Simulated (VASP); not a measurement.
Input of a VASP 6.6.1 run:

File POSCAR:

```
InP
1.0
    0.0000000000      2.9538133435      2.9538133435
    2.9538133435      0.0000000000      2.9538133435
    2.9538133435      2.9538133435      0.0000000000
In P
1 1
Direct
    0.0000000000      0.0000000000      0.0000000000
    0.2500000000      0.2500000000      0.2500000000
```

INCAR.step1

```
PREC     = Accurate       # precision mode
ENCUT    = 500            # plane-wave cutoff, eV
EDIFF    = 1E-8           # SCF threshold, eV
ISMEAR   = 0              # smearing method
SIGMA    = 0.01           # smearing width, eV
LREAL    = F              # projectors in reciprocal space
LASPH    = T              # aspherical terms in the spheres
NELM     = 80             # most SCF steps
ALGO     = Normal         # electronic algorithm
LWAVE    = T              # write WAVECAR
LCHARG   = F              # write CHGCAR
GGA      = PE             # functional
```

File INCAR.step2:

```
PREC     = Accurate       # precision mode
ENCUT    = 500            # plane-wave cutoff, eV
EDIFF    = 1E-8           # SCF threshold, eV
ISMEAR   = 0              # smearing method
SIGMA    = 0.01           # smearing width, eV
LREAL    = F              # projectors in reciprocal space
LASPH    = T              # aspherical terms in the spheres
NELM     = 1              # most SCF steps
ALGO     = Exact          # electronic algorithm
LWAVE    = T              # write WAVECAR
LCHARG   = F              # write CHGCAR
GGA      = PE             # functional
NBANDS   = 224            # bands
LOPTICS  = T              # frequency-dependent dielectric function
ISTART   = 1
```

The input INCAR.step3:

```
PREC     = Accurate       # precision mode
ENCUT    = 500            # plane-wave cutoff, eV
EDIFF    = 1E-8           # SCF threshold, eV
ISMEAR   = 0              # smearing method
SIGMA    = 0.01           # smearing width, eV
LREAL    = F              # projectors in reciprocal space
LASPH    = T              # aspherical terms in the spheres
ALGO     = EVGW0          # electronic algorithm
LWAVE    = F              # write WAVECAR
LCHARG   = F              # write CHGCAR
GGA      = PE             # functional
NELMGW   = 1            
NBANDS   = 224            # bands
ENCUTGW  = 150.0          # cutoff of the response function
NOMEGA   = 96             # frequency points
PRECFOCK = Fast         
ISTART   = 1            
NBANDSGW = 17           
OMEGAMAX = 20
```

Contents of KPOINTS:

```
regular mesh
0
Gamma
  4 4 4
```

Potentials or basis: VASP PAW PBE potentials, release 64 (In_d_GW, P_GW).

The run is started by

```console
$ cat potpaw_PBE.64/In_d_GW/POTCAR potpaw_PBE.64/P_GW/POTCAR > POTCAR
$ cp INCAR.step1 INCAR
$ mpirun -np 1 vasp_std > vasp.out
$ cp INCAR.step2 INCAR
$ mpirun -np 1 vasp_std > vasp.out
$ cp INCAR.step3 INCAR
$ mpirun -np 1 vasp_std > vasp.out
```

(1) Predict the quasiparticle gap.

(2) Predict the least direct quasiparticle gap.

(3) Estimate the band gap of the starting levels on the mesh.

(4) What does it give for the least direct gap of the starting levels on the mesh?

Results:

(1) 1.08 eV.

(2) 1.08 eV.

(3) 0.57 eV.

(4) 0.57 eV.

Caveat: the k points lie up to 0.46 Å⁻¹ apart; bands, screening cutoff and mesh are small and nothing is extrapolated, so the quasiparticle values aren't converged; spin-orbit coupling is left out, which moves the levels of the heavy elements.

The VASP run behind this (2 atoms in its input) took 4.8 min of wall time on one MPI rank of Intel Xeon 6975P-C (Granite Rapids). The host was shared with other jobs.
